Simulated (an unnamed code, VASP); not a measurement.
# SiO2: VASP beside the unnamed code

```
Si O
1.0
     4.17730    0.00000    0.00000
     0.00000    4.17730    0.00000
     0.00000    0.00000    2.66520
Si O
2 4
Direct
  0.00000 0.00000 0.00000
  0.50000 0.50000 0.50000
  0.30590 0.30590 0.00750
  0.19410 0.80590 0.50000
  0.69410 0.69410 0.00000
  0.80590 0.19410 0.50000
```

Alike in both runs: task single point; functional PBE; k mesh 6 × 6 × 8; no spin polarisation.

|  | VASP | unnamed code |
| --- | --- | --- |
| version | VASP 6.6.1 | unnamed code |
| potentials or method | VASP PAW PBE potentials, release 64 (Si, O) | plane waves, PAW |
| plane-wave cutoff (eV) | 520 | 420 |
| occupations | gaussian, width 0.01 eV | fixed |
| valence electrons in the cell | 32 | 32 |

```tsv
	VASP	unnamed code	unnamed code less VASP
rms of the force components (eV/Å)	0.124	0.119	-0.0046
```

Atom by atom the forces differ by 0.009 eV/Å (rms over components).
